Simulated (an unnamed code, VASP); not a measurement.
AlGa2N3: VASP beside the unnamed code

```
Al Ga N
1.0
     0.00000    2.25084   -2.25084
     4.49678    0.00000    0.00000
    -2.24839   -4.50085   -2.25001
Al Ga N
1 2 3
Direct
  0.00000 0.00072 0.00000
  0.33422 0.33395 0.66844
  0.66578 0.66551 0.33156
  0.83752 0.59421 0.67504
  0.16248 0.91916 0.32496
  0.50000 0.23645 0.00000
```

Alike in both runs: functional PBE; k mesh 10 × 10 × 10; occupations gaussian, width 0.02 eV; no spin polarisation.

The unnamed code relaxed the structure, and its values are those at the end. VASP's run is a single point on that final structure, the one shown.

|  | VASP | unnamed code |
| --- | --- | --- |
| version | VASP 6.6.1 | unnamed code |
| potentials or method | VASP PAW PBE potentials, release 64 (Al, Ga_d, N) | scalar-relativistic, plane waves, PAW |
| plane-wave cutoff (eV) | 520 | 420 |
| valence electrons in the cell | 44 | 44 |

|  | VASP | unnamed code | unnamed code less VASP |
| --- | --- | --- | --- |
| gap on the k mesh at the Fermi level (eV) | 2.28 | 2.27 | -0.006 |
| least direct gap on the mesh (eV) | 2.28 | 2.27 | -0.006 |
| pressure (GPa) | -0.1 | -0.1 | +0.02 |
| rms of the force components (eV/Å) | 0.010 | 0.002 | -0.0079 |

With one functional, cell and mesh, what is left measures potentials, basis and numerics.

How long it took:

- unnamed code: 67 s of wall time on 1 thread of an Intel Xeon 6975P-C (Granite Rapids), started by `dft run input.yaml --threads 1 --pin off --max-ram 2560MiB --backend cpu --events-out ev --progress --plain --runs-dir out`.

Each run was timed once on a host shared with other jobs, which can slow it. The unnamed code's time covers its whole relaxation, of 5 steps. The unnamed code was a development build.
